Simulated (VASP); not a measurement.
# Cr (Fd-3m) in VASP: further runs, part 2 of 2

VASP 6.6.1.

### Step 3. Single point, LDA, collinear spin, ferromagnetic start

This run uses another cell than the first one, of 15.05 Å³/atom.

INCAR reads:

```
SYSTEM = Cr
ALGO = Normal
EDIFF = 1E-6
ENCUT = 500
GGA_COMPAT = .False.
ISIF = 2
ISMEAR = -1
ISPIN = 2
LASPH = .True.
LCHARG = .True.
LELF = .True.
LMAXMIX = 4
LORBIT = 11
LREAL = .False.
LVHAR = .True.
LWAVE = .False.
MAGMOM = 1.5 1.5
NBANDS = 23
NELM = 200
PREC = Accurate
SIGMA = 0.05
```

KPOINTS reads:

```
k-points
0
Gamma
  18 18 18
  0 0 0
```

POSCAR reads:

```
Cr
1.0
    0.0000000000      2.4688277804      2.4688277804
    2.4688277804      0.0000000000      2.4688277804
    2.4688277804      2.4688277804      0.0000000000
Cr
2
Direct
    0.1250000000      0.1250000000      0.1250000000
    0.8750000000      0.8750000000      0.8750000000
```

Potentials or basis: VASP PAW LDA potentials, release 64 (Cr_pv).

The run is started by

```bash
cat potpaw_LDA.64/Cr_pv/POTCAR > POTCAR
mpirun -np 1 vasp_std > vasp.out
```

OUTCAR:

```text
SYSTEM = Cr
   EDIFF = 1E-6
   ENCUT = 500
   ISIF = 2
   ISMEAR = -1
   ISPIN = 2
   LASPH = .True.
   LORBIT = 11
   LREAL = .False.
   NELM = 200
   PREC = Accurate

 ion  position               nearest neighbor table
   1  0.125  0.125  0.125-   2 2.14   2 2.14   2 2.14   2 2.14
   2  0.875  0.875  0.875-   1 2.14   1 2.14   1 2.14   1 2.14

  LATTYP: Found a face centered cubic cell.
 ALAT       =     4.9376555608

  Lattice vectors:

 A1 = (   0.0000000000,   2.4688277804,   2.4688277804)
 A2 = (   2.4688277804,   0.0000000000,   2.4688277804)
 A3 = (   2.4688277804,   2.4688277804,   0.0000000000)

Analysis of symmetry for initial positions (statically):
=====================================================================
 Subroutine PRICEL returns:
 Original cell was already a primitive cell.

 Routine SETGRP: Setting up the symmetry group for a
 face centered cubic supercell.

 Subroutine GETGRP returns: Found 48 space group operations
 (whereof 12 operations were pure point group operations)
 out of a pool of 48 trial point group operations.

The static configuration has the point symmetry D_3d.
 The point group associated with its full space group is O_h .

Analysis of symmetry for dynamics (positions and initial velocities):
=====================================================================
 Subroutine PRICEL returns:
 Original cell was already a primitive cell.

 Routine SETGRP: Setting up the symmetry group for a
 face centered cubic supercell.

 Subroutine GETGRP returns: Found 48 space group operations
 (whereof 12 operations were pure point group operations)
 out of a pool of 48 trial point group operations.

The dynamic configuration has the point symmetry D_3d.
 The point group associated with its full space group is O_h .

Analysis of structural, dynamic, and magnetic symmetry:
=====================================================================
 Subroutine PRICEL returns:
 Original cell was already a primitive cell.

 Routine SETGRP: Setting up the symmetry group for a
 face centered cubic supercell.

 Subroutine GETGRP returns: Found 48 space group operations
 (whereof 12 operations were pure point group operations)
 out of a pool of 48 trial point group operations.

The overall configuration has the point symmetry D_3d.
 The point group associated with its full space group is O_h .

 Subroutine INISYM returns: Found 48 space group operations
 (whereof 12 operations are pure point group operations),
 and found     1 'primitive' translations

----------------------------------------------------------------------------------------

                                     Primitive cell

  volume of cell :      30.0956

  direct lattice vectors                    reciprocal lattice vectors
     0.000000000  2.468827780  2.468827780    -0.202525265  0.202525265  0.202525265
     2.468827780  0.000000000  2.468827780     0.202525265 -0.202525265  0.202525265
     2.468827780  2.468827780  0.000000000     0.202525265  0.202525265 -0.202525265

  length of vectors
     3.491449730  3.491449730  3.491449730     0.350784048  0.350784048  0.350784048

  position of ions in fractional coordinates (direct lattice)
     0.125000000  0.125000000  0.125000000
     0.875000000  0.875000000  0.875000000

  ion indices of the primitive-cell ions
   primitive index   ion index
                 1           1
                 2           2

[... 62 lines left out ...]
   PREC   = accura    normal or accurate (medium, high low for compatibility)
   ISTART =      0    job   : 0-new  1-cont  2-samecut
   ICHARG =      2    charge: 1-file 2-atom 10-const
   ISPIN  =      2    spin polarized calculation?
   LNONCOLLINEAR =      F non collinear calculations
   LSORBIT =      F    spin-orbit coupling
   LASPH  =      T    aspherical Exc in radial PAW
   ENCUT  =  500.0 eV  36.75 Ry    6.06 a.u.   6.37  6.37  6.37*2*pi/ulx,y,z
   NELM   =    200;   NELMIN=  2; NELMDL= -5     # of ELM steps
   EDIFF  = 0.1E-05   stopping-criterion for ELM
   LREAL  =      F    real-space projection
   EDIFFG = 0.1E-04   stopping-criterion for IOM
   NSW    =      0    number of steps for IOM
   IBRION =     -1    ionic relax: 0-MD 1-quasi-New 2-CG
   NFREE  =      0    steps in history (QN), initial steepest desc. (CG)
   ISIF   =      2    stress and relaxation
   ISYM   =      2    0-nonsym 1-usesym 2-fastsym
   POTIM  = 0.5000    time-step for ionic-motion
   TEBEG  =    0.0;   TEEND  =   0.0 temperature during run
   PSTRESS=    0.0 pullay stress
   NELECT =      24.0000    total number of electrons
   NUPDOWN=      -1.0000    fix difference up-down
   EMIN   =  10.00;   EMAX   =-10.00  energy-range for DOS
   EFERMI =   0.00;   METHOD = LEGACY
   ISMEAR =    -1;   SIGMA  =   0.05  broadening in eV -4-tet -1-fermi 0-gaus
   EFERMI_NEDOS =   21; number of points for ismear=-14 and -15
   IALGO  =     38    algorithm
   IMIX   =      4    mixing-type and parameters
     AMIX     =   0.40;   BMIX     =  1.00
     AMIX_MAG =   1.60;   BMIX_MAG =  1.00
  volume/ion in A,a.u.               =      15.05       101.55
  Fermi-wavevector in a.u.,A,eV,Ry     =   1.518138  2.868864 31.357913  2.304742
  Thomas-Fermi vector in A             =   2.627299
   LORBIT       =     11    0 simple, 1 ext, 2 COOP (PROOUT), +10 PAW based schemes
   GGA     = CA    functional components
   LHFCALC =     F    Hartree Fock is set to
   AEXX    =    0.0000 exact exchange contribution
   IVDW    =     0    specifies the selected vdW correction
   LEPSILON=     F    determine dielectric tensor
   LRPA    =     F    only Hartree local field effects (RPA)
 spin polarized calculation
  energy-cutoff  :      500.00
  volume of cell :       30.10
 maximum number of plane-waves:       778
 NGX is ok and might be reduce to    28

 number of electron      23.9999984 magnetization       0.0012779

 number of electron      23.9999984 magnetization      -0.0007676

 Free energy of the ion-electron system (eV)
  ---------------------------------------------------
  ext. energy  EPLUGINS =         0.00000000
  ---------------------------------------------------
  free energy    TOTEN  =       -16.80523003 eV

  energy without entropy =      -16.77644731  energy(sigma->0) =      -16.79083867

 E-fermi :   7.0971     XC(G=0): -12.1135

 val. band max:        7.0970011518   @ k =  -0.2222   0.2778   0.0556
 cond. band min:       7.0971557819   @ k =  -0.2778   0.1111   0.0000
 fundamental gap:      0.0001546301
 Fermi energy:         7.0971466017

 spin component 1

 k-point     1 :       0.0000    0.0000    0.0000
  band No.  band energies     occupation
      1     -35.3105      1.00000
      2     -35.3105      1.00000
      3     -35.3105      1.00000
      4     -34.2731      1.00000
      5     -34.2731      1.00000
      6     -34.2731      1.00000
[... 613 lines left out ...]
     22      20.3597      0.00000
     23      21.0808      0.00000

 [... further k-points ...]

 spin component 2

 k-point     1 :       0.0000    0.0000    0.0000
  band No.  band energies     occupation
      1     -35.3108      1.00000
      2     -35.3108      1.00000
      3     -35.3108      1.00000
      4     -34.2734      1.00000
      5     -34.2734      1.00000
      6     -34.2734      1.00000
[... 613 lines left out ...]
     22      20.3596      0.00000
     23      21.0806      0.00000

 [... further k-points ...]
[... 5 lines left out ...]
  --------------------------------------------------------------------------------------
  -------------------------------------------------------------------------------------
  Total        0.1322147      0.1322147      0.1322147     -0.0000000      0.0000000     -0.0000000
  in kB        7.0386244      7.0386244      7.0386244     -0.0000000      0.0000000     -0.0000000
  external PRESSURE =       7.0386244 kB  Pullay stress =       0.0000000 kB

 VOLUME and BASIS-vectors are now :
 -----------------------------------------------------------------------------
  energy-cutoff  :      500.00
  volume of cell :       30.10
      direct lattice vectors                 reciprocal lattice vectors
     0.000000000  2.468827780  2.468827780    -0.202525265  0.202525265  0.202525265
     2.468827780  0.000000000  2.468827780     0.202525265 -0.202525265  0.202525265
     2.468827780  2.468827780  0.000000000     0.202525265  0.202525265 -0.202525265

 POSITION                                       TOTAL-FORCE (eV/Angst)
 -----------------------------------------------------------------------------------
      0.61721      0.61721      0.61721        -0.000000     -0.000000     -0.000000
      4.32045      4.32045      4.32045         0.000000      0.000000      0.000000
 -----------------------------------------------------------------------------------
    total drift:                                0.000000     -0.000000     -0.000000

  FREE ENERGIE OF THE ION-ELECTRON SYSTEM (eV)
  ---------------------------------------------------
  free  energy   TOTEN  =       -16.8052300324 eV

  energy  without entropy=      -16.7764473101  energy(sigma->0) =      -16.79083867

 total charge

# of ion       s       p       d       tot
------------------------------------------
    1        0.481   6.203   4.607  11.292
    2        0.481   6.203   4.607  11.292
--------------------------------------------------
tot          0.963  12.406   9.215  22.584

 magnetization (x)

# of ion       s       p       d       tot
------------------------------------------
    1       -0.000  -0.000  -0.000  -0.000
    2       -0.000  -0.000  -0.000  -0.000
--------------------------------------------------
tot         -0.000  -0.000  -0.000  -0.000
```

OSZICAR:

```text
N       E                     dE             d eps       ncg     rms          rms(c)
DAV:   1     0.249640371522E+03    0.24964E+03   -0.13453E+04 17964   0.118E+03
DAV:   2    -0.912612186255E+01   -0.25877E+03   -0.24933E+03 18626   0.368E+02
DAV:   3    -0.173070745414E+02   -0.81810E+01   -0.81146E+01 22714   0.795E+01
DAV:   4    -0.173852363927E+02   -0.78162E-01   -0.77989E-01 18771   0.782E+00
DAV:   5    -0.173864550648E+02   -0.12187E-02   -0.12187E-02 18458   0.926E-01    0.116E+01
DAV:   6    -0.167440642058E+02    0.64239E+00   -0.43347E+00 19389   0.198E+01    0.292E+00
DAV:   7    -0.167955935565E+02   -0.51529E-01   -0.18776E-01 18339   0.424E+00    0.218E+00
DAV:   8    -0.168049269620E+02   -0.93334E-02   -0.12839E-02 19221   0.982E-01    0.115E+00
DAV:   9    -0.168041614253E+02    0.76554E-03   -0.39655E-03 18486   0.494E-01    0.271E-01
DAV:  10    -0.168050237278E+02   -0.86230E-03   -0.24704E-04 18255   0.144E-01    0.111E-01
DAV:  11    -0.168052269392E+02   -0.20321E-03   -0.77765E-05 19025   0.695E-02    0.324E-02
DAV:  12    -0.168052295724E+02   -0.26332E-05   -0.35818E-06 18402   0.203E-02    0.552E-03
DAV:  13    -0.168052300324E+02   -0.45996E-06   -0.44946E-07  9795   0.466E-03
   1 F= -.16805230E+02 E0= -.16790839E+02  d E =-.287827E-01  mag=    -0.0001
```

stdout:

```text
POSCAR found type information on POSCAR Cr
 POSCAR found :  1 types and       2 ions
 scaLAPACK will be used
 LDA part: xc-table for (Slater(with rela. corr.)+CA(PZ))
 , standard interpolation
 POSCAR, INCAR and KPOINTS ok, starting setup
 FFT: planning ... GRIDC
 FFT: planning ... GRID_SOFT
 FFT: planning ... GRID
 WAVECAR not read
 entering main loop
```

Wall time 9.2 min (1 thread of Oxide Virtual Turin-like, shared host); peak memory 0.24 GiB.

Results:

```
Free energy                                           : -16.8052 eV
Pressure                                              : 0.7 GPa
Band gap on the k mesh                                : zero (filled and empty bands overlap)
Net moment                                            : 0.00 μB per cell
Valence electrons inside the program's atomic spheres : Cr 11.29
```

Caveat: an empty level that is flat over the whole mesh can mark a ghost state of the potentials, or a narrow d or f band; the moments typed at the start vanished in this run.
